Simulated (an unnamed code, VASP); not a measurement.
# CuI in VASP and in the unnamed code

```
CELL_PARAMETERS angstrom
3.51724 -3.56803 0.00000
3.51724 3.56803 0.00000
0.00000 0.00000 4.29115
ATOMIC_POSITIONS crystal
Cu 0.41636 0.58364 0.75000
Cu 0.58364 0.41636 0.25000
I 0.77852 0.22148 0.75000
I 0.22148 0.77852 0.25000
```

Alike in both runs: functional PBEsol; k mesh 4 × 4 × 4; no spin polarisation.

The unnamed code relaxed the structure, and its values are those at the end. VASP's run is a single point on that final structure, the one shown.

|  | VASP | unnamed code |
| --- | --- | --- |
| version | VASP 6.6.1 | unnamed code |
| potentials or method | VASP PAW PBE potentials, release 64 (Cu, I), cutoff 600 eV | plane waves, PAW |
| occupations | gaussian, width 0.01 eV | fixed |
| valence electrons in the cell | 36 | 72 |

|  | VASP | unnamed code | unnamed code less VASP |
| --- | --- | --- | --- |
| pressure (GPa) | 0.0 | 0.0 | 0.00 |
| rms of the force components (eV/Å) | 0.010 | 0.001 | -0.0089 |

VASP's potentials were made for PBE, not for PBEsol. VASP's potentials hold 36 valence electrons a cell and the unnamed code's 72, so a difference there can come from the potentials and not from the codes.

Neither program's run includes spin-orbit coupling.
